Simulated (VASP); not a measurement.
# CdTe (F-43m) in VASP: notebook

CdTe is run at these levels: PBE, r2SCANh; tasks: vibrations by perturbation theory, elastic constants, band structure.

Everything below comes from runs of VASP 6.6.1. Logs are shortened: lines on timing, memory, paths and dates and some standing lists are left out, and cuts for length are marked.

### Step 1. The cell of the first run

The structure is cubic, space group F-43m (No. 216). Conventional cell: a = 6.410 Å, b = 6.410 Å, c = 6.410 Å, α = 90.00°, β = 90.00°, γ = 90.00°. Within 3.7 Å of Te (site symmetry -43m) lie 4 Cd at 2.78 Å. Within 3.7 Å of Cd (site symmetry -43m) lie 4 Te at 2.78 Å.

### Step 2. Vibrations by perturbation theory, PBE

The input, INCAR:

```
PREC     = Accurate       # precision mode
ENCUT    = 520            # plane-wave cutoff, eV
EDIFF    = 1E-8           # SCF threshold, eV
ISMEAR   = -1             # smearing method
SIGMA    = 0.05           # smearing width, eV
LREAL    = F              # projectors in reciprocal space
LASPH    = T              # aspherical terms in the spheres
NELM     = 60             # most SCF steps
ALGO     = Normal         # electronic algorithm
ISIF     = 2              # what is computed and relaxed
LWAVE    = F              # write WAVECAR
LCHARG   = T              # write CHGCAR
GGA      = PE             # functional
IBRION   = 8              # ionic algorithm
NSW      = 1              # ionic steps
```

The input, KPOINTS:

```
Automatic mesh
0
Gamma
  7 7 7
```

The input, POSCAR:

```
CdTe
1.0
    0.0000000000      3.2050000000      3.2050000000
    3.2050000000      0.0000000000      3.2050000000
    3.2050000000      3.2050000000      0.0000000000
Te Cd
1 1
Direct
    0.7500000000      0.7500000000      0.7500000000
    0.0000000000      0.0000000000      0.0000000000
```

Potentials or basis: VASP PAW PBE potentials, release 64 (Te, Cd).

Run with:

```console
$ cat potpaw_PBE.64/Te/POTCAR potpaw_PBE.64/Cd/POTCAR > POTCAR
$ mpirun -np 1 vasp_std > vasp.out
```

OUTCAR:

```text
PREC = Accurate
   ENCUT = 520
   EDIFF = 1E-8
   ISMEAR = -1
   LREAL = F
   LASPH = T
   NELM = 60
   ISIF = 2
   GGA = PE
   IBRION = 8
   NSW = 1

 ion  position               nearest neighbor table
   1  0.750  0.750  0.750-   2 2.78   2 2.78   2 2.78   2 2.78
   2  0.000  0.000  0.000-   1 2.78   1 2.78   1 2.78   1 2.78

  LATTYP: Found a face centered cubic cell.
 ALAT       =     6.4100000000

  Lattice vectors:

 A1 = (   0.0000000000,   3.2050000000,   3.2050000000)
 A2 = (   3.2050000000,   0.0000000000,   3.2050000000)
 A3 = (   3.2050000000,   3.2050000000,   0.0000000000)

Analysis of symmetry for initial positions (statically):
=====================================================================
 Subroutine PRICEL returns:
 Original cell was already a primitive cell.

 Routine SETGRP: Setting up the symmetry group for a
 face centered cubic supercell.

 Subroutine GETGRP returns: Found 24 space group operations
 (whereof 24 operations were pure point group operations)
 out of a pool of 48 trial point group operations.

The static configuration has the point symmetry T_d .

Analysis of symmetry for dynamics (positions and initial velocities):
=====================================================================
 Subroutine PRICEL returns:
 Original cell was already a primitive cell.

 Routine SETGRP: Setting up the symmetry group for a
 face centered cubic supercell.

 Subroutine GETGRP returns: Found 24 space group operations
 (whereof 24 operations were pure point group operations)
 out of a pool of 48 trial point group operations.

The dynamic configuration has the point symmetry T_d .

 Subroutine INISYM returns: Found 24 space group operations
 (whereof 24 operations are pure point group operations),
 and found     1 'primitive' translations

----------------------------------------------------------------------------------------

                                     Primitive cell

  volume of cell :      65.8437

  direct lattice vectors                    reciprocal lattice vectors
     0.000000000  3.205000000  3.205000000    -0.156006240  0.156006240  0.156006240
     3.205000000  0.000000000  3.205000000     0.156006240 -0.156006240  0.156006240
     3.205000000  3.205000000  0.000000000     0.156006240  0.156006240 -0.156006240

  length of vectors
     4.532554467  4.532554467  4.532554467     0.270210734  0.270210734  0.270210734

  position of ions in fractional coordinates (direct lattice)
     0.750000000  0.750000000  0.750000000
     0.000000000  0.000000000  0.000000000

  ion indices of the primitive-cell ions
   primitive index   ion index
                 1           1
                 2           2

----------------------------------------------------------------------------------------

 KPOINTS: Automatic mesh

Automatic generation of k-mesh.
 Grid dimensions read from file:
 generate k-points for:    7    7    7

 Generating k-lattice:

  Cartesian coordinates                     Fractional coordinates (reciprocal lattice)
    -0.022286606  0.022286606  0.022286606     0.142857143  0.000000000  0.000000000
     0.022286606 -0.022286606  0.022286606     0.000000000  0.142857143  0.000000000
     0.022286606  0.022286606 -0.022286606     0.000000000  0.000000000  0.142857143

  Length of vectors
     0.038601533  0.038601533  0.038601533

  Shift w.r.t. Gamma in fractional coordinates (k-lattice)
     0.000000000  0.000000000  0.000000000

 Subroutine IBZKPT returns following result:
 ===========================================

 Found     20 irreducible k-points:

 Following reciprocal coordinates:
            Coordinates               Weight
  0.000000  0.000000  0.000000      1.000000
  0.142857  0.000000  0.000000      8.000000
  0.285714  0.000000  0.000000      8.000000
  0.428571  0.000000  0.000000      8.000000
  0.142857  0.142857  0.000000      6.000000
  0.285714  0.142857  0.000000     24.000000
[... 12 lines left out ...]
 -0.428571  0.428571  0.142857     24.000000
 -0.285714  0.428571  0.142857     24.000000
   k-points           NKPTS =     20   k-points in BZ     NKDIM =     20   number of bands    NBANDS=     13
[... 23 lines left out ...]
   ISIF   =      2    stress and relaxation
   ISYM   =      2    0-nonsym 1-usesym 2-fastsym
   POTIM  = 0.5000    time-step for ionic-motion
   TEBEG  =    0.0;   TEEND  =   0.0 temperature during run
   PSTRESS=    0.0 pullay stress
   NELECT =      18.0000    total number of electrons
   NUPDOWN=      -1.0000    fix difference up-down
   EMIN   =  10.00;   EMAX   =-10.00  energy-range for DOS
   EFERMI =   0.00;   METHOD = LEGACY
   ISMEAR =    -1;   SIGMA  =   0.05  broadening in eV -4-tet -1-fermi 0-gaus
   EFERMI_NEDOS =   21; number of points for ismear=-14 and -15
   IALGO  =     38    algorithm
   IMIX   =      4    mixing-type and parameters
     AMIX     =   0.40;   BMIX     =  1.00
     AMIX_MAG =   1.60;   BMIX_MAG =  1.00
  volume/ion in A,a.u.               =      32.92       222.17
  Fermi-wavevector in a.u.,A,eV,Ry     =   1.062497  2.007828 15.359610  1.128899
  Thomas-Fermi vector in A             =   2.197950
   LORBIT       =      0    0 simple, 1 ext, 2 COOP (PROOUT), +10 PAW based schemes
   GGA     = PE    functional components
   LHFCALC =     F    Hartree Fock is set to
   AEXX    =    0.0000 exact exchange contribution
   IVDW    =     0    specifies the selected vdW correction
   LEPSILON=     F    determine dielectric tensor
   LRPA    =     F    only Hartree local field effects (RPA)
 non-spin polarized calculation
  energy-cutoff  :      520.00
  volume of cell :       65.84
 maximum number of plane-waves:      1807
 NGX is ok and might be reduce to    36
   NGX = 17   NGY = 17   NGZ = 17

--------------------------------------- Ionic step        1  -------------------------------------------

 number of electron      17.9999995 magnetization

 Free energy of the ion-electron system (eV)
  ---------------------------------------------------
  ext. energy  EPLUGINS =         0.00000000
  ---------------------------------------------------
  free energy    TOTEN  =        -4.72525199 eV

  energy without entropy =       -4.72525024  energy(sigma->0) =       -4.72525112

 E-fermi :   3.1229     XC(G=0):  -8.7314

 val. band max:        2.6555545107   @ k =   0.0000   0.0000   0.0000
 cond. band min:       3.5285779704   @ k =   0.0000   0.0000   0.0000
 fundamental gap:      0.8730234598
 Fermi energy:         3.1229289046

 k-point     1 :       0.0000    0.0000    0.0000
  band No.  band energies     occupation
      1      -8.7128      2.00000
      2      -5.7524      2.00000
      3      -5.7524      2.00000
      4      -5.7524      2.00000
      5      -5.4666      2.00000
      6      -5.4666      2.00000
      7       2.6556      1.99983
      8       2.6556      1.99983
      9       2.6556      1.99983
     10       3.5286      0.00060
     11       7.2318      0.00000
     12       7.2318      0.00000
     13       7.2318      0.00000
[... 292 lines left out ...]
      2      -5.6271      2.00000
      3      -5.6109      2.00000
      4      -5.5016      2.00000
      5      -5.4635      2.00000
      6      -4.8687      2.00000
      7      -1.6806      2.00000
      8      -0.0075      2.00000
      9       0.7216      2.00000
     10       6.3715      0.00000
     11       7.5129      0.00000
     12       8.6095      0.00000
     13       9.3878      0.00000

------------------------ aborting loop because EDIFF is reached ----------------------------------------

  FORCE on cell =-STRESS in cart. coord.  units (eV):
  Direction    XX          YY          ZZ          XY          YZ          ZX
  --------------------------------------------------------------------------------------
  -------------------------------------------------------------------------------------
  Total        1.8071069      1.8071069      1.8071069      0.0000000      0.0000000     -0.0000000
  in kB       43.9724172     43.9724172     43.9724172      0.0000000      0.0000000     -0.0000000
  external PRESSURE =      43.9724172 kB  Pullay stress =       0.0000000 kB

 VOLUME and BASIS-vectors are now :
 -----------------------------------------------------------------------------
  energy-cutoff  :      520.00
  volume of cell :       65.84
      direct lattice vectors                 reciprocal lattice vectors
     0.000000000  3.205000000  3.205000000    -0.156006240  0.156006240  0.156006240
     3.205000000  0.000000000  3.205000000     0.156006240 -0.156006240  0.156006240
     3.205000000  3.205000000  0.000000000     0.156006240  0.156006240 -0.156006240

 POSITION                                       TOTAL-FORCE (eV/Angst)
 -----------------------------------------------------------------------------------
      4.80750      4.80750      4.80750         0.000000      0.000000     -0.000000
      0.00000      0.00000      0.00000        -0.000000     -0.000000      0.000000
 -----------------------------------------------------------------------------------
    total drift:                                0.000000      0.000000      0.000000

  FREE ENERGIE OF THE ION-ELECTRON SYSTEM (eV)
  ---------------------------------------------------
  free  energy   TOTEN  =        -4.7252519881 eV

  energy  without entropy=       -4.7252502446  energy(sigma->0) =       -4.72525112

[... ionic steps 2 to 3 ...]

--------------------------------------- Ionic step        4  -------------------------------------------

------------------------ aborting loop because EDIFF is reached ----------------------------------------

[... ionic steps 5 to 6 ...]

--------------------------------------- Ionic step        7  -------------------------------------------

 Free energy of the ion-electron system (eV)
  ---------------------------------------------------
  ---------------------------------------------------
  free energy    TOTEN  =        -0.43225588 eV

  energy without entropy =       -0.43225588

------------------------ aborting loop because EDIFF is reached ----------------------------------------

 INTERNAL STRAIN TENSOR  FOR ION    2  DIRECTION 1   (eV/Angst):
 -----------------------------------------------------------------------------
     0.00171  0.00000  0.00000
     0.00000 -0.00083 -7.90473
     0.00000 -7.90473 -0.00083

 INTERNAL STRAIN TENSOR FOR ION    2 for displacements in x,y,z  (eV/Angst):
          X           Y           Z          XY          YZ          ZX
  --------------------------------------------------------------------------------
  x     0.00000     0.00000     0.00000     0.00000    -7.90473     0.00000
  y     0.00000     0.00000     0.00000     0.00000     0.00000    -7.90473
  z     0.00000     0.00000     0.00000    -7.90473     0.00000     0.00000

 SECOND DERIVATIVES (NOT SYMMETRIZED)
 ------------------------------------
               1X          1Y          1Z          2X          2Y          2Z
  1X    -5.307951    0.000000    0.000000    5.307951    0.000000    0.000000
  1Y     0.000000   -5.307951    0.000000    0.000000    5.307951    0.000000
  1Z     0.000000    0.000000   -5.307951    0.000000    0.000000    5.307951
  2X     5.287351    0.000000    0.000000   -5.287351    0.000000    0.000000
  2Y     0.000000    5.287351    0.000000    0.000000   -5.287351    0.000000
  2Z     0.000000    0.000000    5.287351    0.000000    0.000000   -5.287351

 Eigenvectors and eigenvalues of the dynamical matrix
 ----------------------------------------------------

   1 f  =    4.654271 THz    29.243650 2PiTHz  155.249784 cm-1    19.248511 meV
             X         Y         Z           dx          dy          dz
      4.807500  4.807500  4.807500    -0.000000    0.685074    0.000000
      0.000000  0.000000  0.000000     0.000000   -0.728474    0.000000
[... 21 lines left out ...]
   6 f/i=    0.004516 THz     0.028376 2PiTHz    0.150644 cm-1     0.018678 meV
             X         Y         Z           dx          dy          dz
      4.807500  4.807500  4.807500    -0.223591   -0.652592    0.234104
      0.000000  0.000000  0.000000    -0.210270   -0.613713    0.220157

--------------------------------------------------------------------------------------------------------

 ELASTIC MODULI CONTR FROM IONIC RELAXATION (kBar)
 Direction    XX          YY          ZZ          XY          YZ          ZX
 --------------------------------------------------------------------------------
 XX          -0.0000      0.0000      0.0000     -0.0000      0.0000      0.0000
 YY           0.0000     -0.0000      0.0000     -0.0000     -0.0000     -0.0000
 ZZ           0.0000      0.0000     -0.0000      0.0000     -0.0000      0.0000
 XY          -0.0000     -0.0000      0.0000   -279.9271      0.0000      0.0000
 YZ           0.0000     -0.0000     -0.0000      0.0000   -279.9271     -0.0000
 ZX           0.0000     -0.0000      0.0000      0.0000     -0.0000   -279.9271
 --------------------------------------------------------------------------------
```

Wall time 6.1 min (1 thread of Intel Xeon 8259CL, shared host); peak memory 0.33 GiB.

Results:

| Quantity | Value |
| --- | --- |
| Highest phonon frequency at Γ, LO-TO splitting left out | 155 cm⁻¹ |

Phonon frequencies in cm⁻¹ (negative: imaginary):
```
              q point        frequencies
(0.000, 0.000, 0.000)  0 0 0 155 155 155
```

Caveat: the cell stands under pressure or tension, which shifts response properties; spin-orbit coupling is left out, which moves the levels of the heavy elements.

### Step 3. Elastic constants, PBE

The input, INCAR:

```
ALGO = Normal ; EDIFF = 1E-8
ENCUT = 600 ; GGA = PE
IBRION = 6 ; ISIF = 3
ISMEAR = -1 ; LASPH = T
LCHARG = T ; LREAL = F
LWAVE = F ; NELM = 60
NFREE = 2 ; NSW = 1
POTIM = 0.015 ; PREC = Accurate
SIGMA = 0.05
```

The input, KPOINTS:

```
k-points
0
Gamma
  5 5 5
```

POSCAR is that of step 2.

Potentials or basis: VASP PAW PBE potentials, release 64 (Te, Cd).

Run with:

```console
$ cat potpaw_PBE.64/Te/POTCAR potpaw_PBE.64/Cd/POTCAR > POTCAR
$ mpirun -np 1 vasp_std > vasp.out
```

It took 9.3 min on 1 thread of Intel Xeon 8259CL, shared host; peak memory 0.26 GiB.

Results (log left out):

| Quantity | Value |
| --- | --- |
| Elastic constants C11, C12, C44 | 64, 51, 17 GPa |
| Voigt bulk modulus | 55 GPa |
| Highest phonon frequency at Γ, LO-TO splitting left out | 155 cm⁻¹ |

Phonon frequencies in cm⁻¹ (negative: imaginary):
```tsv
q point	frequencies
(0.000, 0.000, 0.000)	0 0 0 155 155 155
```

Elastic tensor in Voigt notation (GPa, in the Cartesian axes of the cell as first typed):
```
64 51 51  0  0  0
51 64 51  0  0  0
51 51 64  0  0  0
 0  0  0 17  0  0
 0  0  0  0 17  0
 0  0  0  0  0 17
```

Clamped-ion elastic tensor (GPa):
```
64 51 51  0  0  0
51 64 51  0  0  0
51 51 64  0  0  0
 0  0  0 46  0  0
 0  0  0  0 46  0
 0  0  0  0  0 46
```

Pressure term: the cell is under a pressure of 4.4 GPa, the mean of the first three numbers on the first "in kB" line of OUTCAR. That line isn't among those quoted here. By convention, VASP's IBRION = 6 tables give the curvature of the energy in logarithmic strain, while the moduli and stability follow from the slopes of stress against strain. In a stressed cell the two differ by the pressure in the nine constants of the upper-left block (C11, C12, …, C33). So 4.4 GPa was added to those nine, and the others, such as C44, are unchanged. That makes C11 64 GPa in place of 59, and the Voigt bulk modulus 55 GPa in place of 51.

Caveat: the cell is under stress, which shifts elastic constants; spin-orbit coupling is left out, which moves the levels of the heavy elements.

### Step 4. Band structure, r2SCANh

POSCAR is that of step 3.

The input, INCAR.step1:

```
SYSTEM = CdTe
  ALGO = Normal
  EDIFF = 1E-6
  EFERMI = MIDGAP
  ENCUT = 550
  GGA = PE
  GGA_COMPAT = .False.
  ISMEAR = 0
  KPAR = 2
  LASPH = .True.
  LCHARG = .False.
  LREAL = .False.
  LWAVE = .True.
  NBANDS = 21
  NELM = 120
  PREC = Accurate
  SIGMA = 0.03
```

The input, INCAR.step2:

```
SYSTEM = CdTe
  AEXX = 0.1
  ALGO = Normal
  EDIFF = 1E-6
  EFERMI = MIDGAP
  ENCUT = 550
  GGA_COMPAT = .False.
  HFRCUT = -1
  ISMEAR = 0
  ISTART = 1
  KPAR = 2
  LASPH = .True.
  LCHARG = .False.
  LHFCALC = .True.
  LMIXTAU = .True.
  LREAL = .False.
  LWAVE = .False.
  METAGGA = R2SCAN
  NBANDS = 21
  NELM = 120
  PREC = Accurate
  PRECFOCK = Fast
  SIGMA = 0.03
```

The input, KPOINTS:

```
Automatic mesh
0
Gamma
  6 6 6
  0 0 0
```

The input, KPOINTS_OPT:

```
path GXWKGLUWLK,UX
9
line-mode
reciprocal
 0.0000000000  0.0000000000  0.0000000000  G
 0.5000000000  0.0000000000  0.5000000000  X

 0.5000000000  0.0000000000  0.5000000000  X
 0.5000000000  0.2500000000  0.7500000000  W

 0.5000000000  0.2500000000  0.7500000000  W
 0.3750000000  0.3750000000  0.7500000000  K

 0.3750000000  0.3750000000  0.7500000000  K
 0.0000000000  0.0000000000  0.0000000000  G

 0.0000000000  0.0000000000  0.0000000000  G
 0.5000000000  0.5000000000  0.5000000000  L

 0.5000000000  0.5000000000  0.5000000000  L
 0.6250000000  0.2500000000  0.6250000000  U

 0.6250000000  0.2500000000  0.6250000000  U
 0.5000000000  0.2500000000  0.7500000000  W

 0.5000000000  0.2500000000  0.7500000000  W
 0.5000000000  0.5000000000  0.5000000000  L

 0.5000000000  0.5000000000  0.5000000000  L
 0.3750000000  0.3750000000  0.7500000000  K

 0.6250000000  0.2500000000  0.6250000000  U
 0.5000000000  0.0000000000  0.5000000000  X
```

Run with:

```console
$ cat potpaw_PBE.64/Te/POTCAR potpaw_PBE.64/Cd/POTCAR > POTCAR
$ cp INCAR.step1 INCAR
$ mpirun -np 2 vasp_std > vasp.out
$ cp INCAR.step2 INCAR
$ mpirun -np 2 vasp_std > vasp.out
```

Wall time 50 min (2 MPI ranks of Intel Xeon 6975P-C (Granite Rapids), shared host); peak memory 0.33 GiB.

Results (log left out):

```yaml
Free_energy: -43.1731 eV
Band_gap_on_the_k_mesh: 1.85 eV
Band_gap_along_the_path: 1.85 eV
```

Levels at the corners of the path, in eV from the valence-band top:
```tsv
point	band 5	band 6	band 7	band 8	band 9	band 10	band 11	band 12	band 13	band 14
Γ	-8.90	-8.90	0.00	0.00	0.00	1.85	5.56	5.56	5.56	8.61
X	-8.86	-8.28	-4.69	-2.10	-2.10	3.28	3.50	10.32	10.68	10.68
X	-8.86	-8.28	-4.69	-2.10	-2.10	3.28	3.50	10.32	10.68	10.68
W	-8.90	-8.19	-4.53	-2.63	-2.47	5.41	5.46	6.70	7.23	11.27
W	-8.90	-8.19	-4.53	-2.63	-2.47	5.41	5.46	6.70	7.23	11.27
K	-8.88	-8.23	-4.56	-2.88	-1.74	3.70	5.50	8.51	8.68	9.15
K	-8.88	-8.23	-4.56	-2.88	-1.74	3.70	5.50	8.51	8.68	9.15
Γ	-8.90	-8.90	0.00	0.00	0.00	1.85	5.56	5.56	5.56	8.61
Γ	-8.90	-8.90	0.00	0.00	0.00	1.85	5.56	5.56	5.56	8.61
L	-8.89	-8.46	-4.87	-0.87	-0.87	2.78	6.12	6.12	8.01	10.02
L	-8.89	-8.46	-4.87	-0.87	-0.87	2.78	6.12	6.12	8.01	10.02
U	-8.88	-8.23	-4.56	-2.88	-1.74	3.70	5.50	8.51	8.68	9.15
U	-8.88	-8.23	-4.56	-2.88	-1.74	3.70	5.50	8.51	8.68	9.15
W	-8.90	-8.19	-4.53	-2.63	-2.47	5.41	5.46	6.70	7.23	11.27
W	-8.90	-8.19	-4.53	-2.63	-2.47	5.41	5.46	6.70	7.23	11.27
L	-8.89	-8.46	-4.87	-0.87	-0.87	2.78	6.12	6.12	8.01	10.02
L	-8.89	-8.46	-4.87	-0.87	-0.87	2.78	6.12	6.12	8.01	10.02
K	-8.88	-8.23	-4.56	-2.88	-1.74	3.70	5.50	8.51	8.68	9.15
U	-8.88	-8.23	-4.56	-2.88	-1.74	3.70	5.50	8.51	8.68	9.15
X	-8.86	-8.28	-4.69	-2.10	-2.10	3.28	3.50	10.32	10.68	10.68
```

Caveat: the PAW data sets were made with another functional, which shifts forces and pressure a little; spin-orbit coupling is left out, which moves the levels of the heavy elements.
